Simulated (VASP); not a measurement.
**Li6ZrN: single point with PBE**

The system is Li6ZrN.

```
Li Zr N
1.0
     3.78595    0.00000    0.00000
     0.00000    3.78595    0.00000
     0.00000    0.00000    7.37591
Li Zr N
6 1 1
Direct
  0.50000 0.50000 0.00000
  0.50000 0.50000 0.50000
  0.50000 0.00000 0.18150
  0.50000 0.00000 0.81850
  0.00000 0.50000 0.18150
  0.00000 0.50000 0.81850
  0.00000 0.00000 0.50000
  0.00000 0.00000 0.00000
```

The cell was generated, and may not be a known phase.

```json
{"Program": "VASP 6.6.1", "Task": "single point", "Functional": "PBE", "Potentials or basis": "VASP PAW PBE potentials, release 64 (Li_sv, Zr_sv, N)", "Cutoff": "750 eV", "k mesh": "4 × 4 × 3", "Occupations": "gaussian, width 0.2 eV", "Spin": "no spin polarisation"}
```

```
Pressure               : 0.1 GPa
Largest force          : 0.006 eV/Å
Band gap on the k mesh : zero (an odd number of electrons rules out a gap without spin polarisation)
```

Forces in eV/Å, atoms in the order of the input:
```
Li   0.000  0.000  0.000
Li   0.000  0.000  0.000
Li   0.000  0.000 -0.006
Li   0.000  0.000  0.006
Li   0.000  0.000 -0.006
Li   0.000  0.000  0.006
Zr   0.000  0.000  0.000
N    0.000  0.000  0.000
```

Stress tensor (GPa, compression positive):
```
-0.09  0.00  0.00
 0.00 -0.09  0.00
 0.00  0.00  0.36
```

Levels at points of the mesh, in eV from the Fermi level:
| k point | band 15 | band 16 | band 17 | band 18 | band 19 | band 20 |
| --- | --- | --- | --- | --- | --- | --- |
| (0.00, 0.00, 0.00) | -2.41 | -0.78 | -0.29 | -0.20 | 0.91 | 0.91 |
| (0.50, 0.00, 0.00) | -2.05 | -1.85 | -0.93 | -0.10 | 0.24 | 1.32 |
| (0.50, 0.50, 0.00) | -1.77 | -0.47 | -0.47 | -0.39 | -0.19 | 0.52 |

Run time: 85 s on 1 thread of Intel(R) Xeon(R) Processor (Emerald Rapids) (shared host), peak memory 0.31 GiB.

Caveat: the k points lie up to 0.41 Å⁻¹ apart, too coarse for converged energies and pressures of a metal.
